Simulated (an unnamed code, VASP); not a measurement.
## BiB2Sb in VASP and in the unnamed code

INCAR

```
SYSTEM = BiB2Sb
PREC = Accurate
ENCUT = 520
EDIFF = 1E-6
ISMEAR = -1
SIGMA = 0.02
LREAL = .FALSE.
LASPH = .TRUE.
NELM = 100
ALGO = Normal
ISIF = 2
LWAVE = .FALSE.
LCHARG = .FALSE.
GGA = PE
NBANDS = 21
```

File KPOINTS:

```
Automatic mesh
0
G
  6 6 6
  0 0 0
```

Contents of POSCAR:

```
BiB2Sb
1.0
    3.7932038826      0.0000000000      0.0000000000
    0.0000000000      3.7932038826      0.0000000000
    0.0000000000      0.0000000000      5.3645596176
Sb B Bi
1 2 1
Direct
    0.0000000000      0.0000000000      0.0000000000
    0.0000000000      0.5000000000      0.7618180387
    0.5000000000      0.0000000000      0.2381819613
    0.5000000000      0.5000000000      0.5000000000
```

Input for the unnamed code:

```yaml
crystal:
  lattice:
    - [3.7932038826, 0.0, 0.0]
    - [0.0, 3.7932038826, 0.0]
    - [0.0, 0.0, 5.3645596176]
  atoms:
    - { symbol: Sb, position: [0.0, 0.0, 0.0] }
    - { symbol: B, position: [0.0, 0.5, 0.7618180387] }
    - { symbol: Bi, position: [0.5, 0.5, 0.5] }
    - { symbol: B, position: [0.5, 0.0, 0.2381819613] }
kpoints:
  mp_grid: { grid: [6, 6, 6] }
  band_path:
    path:
      - [[0.0, 0.0, 0.0], [0.0, 0.5, 0.0], [0.5, 0.5, 0.0], [0.0, 0.0, 0.0], [0.0, 0.0, 0.5], [0.0, 0.5, 0.5], [0.5, 0.5, 0.5], [0.0, 0.0, 0.5]]
      - [[0.0, 0.5, 0.0], [0.0, 0.5, 0.5]]
      - [[0.5, 0.5, 0.0], [0.5, 0.5, 0.5]]
    npoints: 10
hamiltonian:
  xc: pbe
scf:
  occupations: { method: fermi_dirac, width: 0.02 }
  n_extra_bands: 5
output:
  forces: true
  stress: true
  eigenvalues: true
```

Alike in both runs: task single point; functional PBE; k mesh 6 × 6 × 6; occupations fermi-dirac, width 0.02 eV; no spin polarisation.

```csv
,VASP,unnamed code
version,VASP 6.6.1,unnamed code
potentials or method,"VASP PAW PBE potentials, release 64 (Sb, B, Bi_d)","plane waves, PAW"
plane-wave cutoff (eV),520,420
valence electrons in the cell,26,36
```

```tsv
	VASP	unnamed code	unnamed code less VASP
pressure (GPa)	1.5	1.3	-0.18
rms of the force components (eV/Å)	0.015	0.003	-0.0116
```

VASP's potentials hold 26 valence electrons a cell and the unnamed code's 36, so a difference there can come from the potentials and not from the codes.

Neither program's run includes spin-orbit coupling.
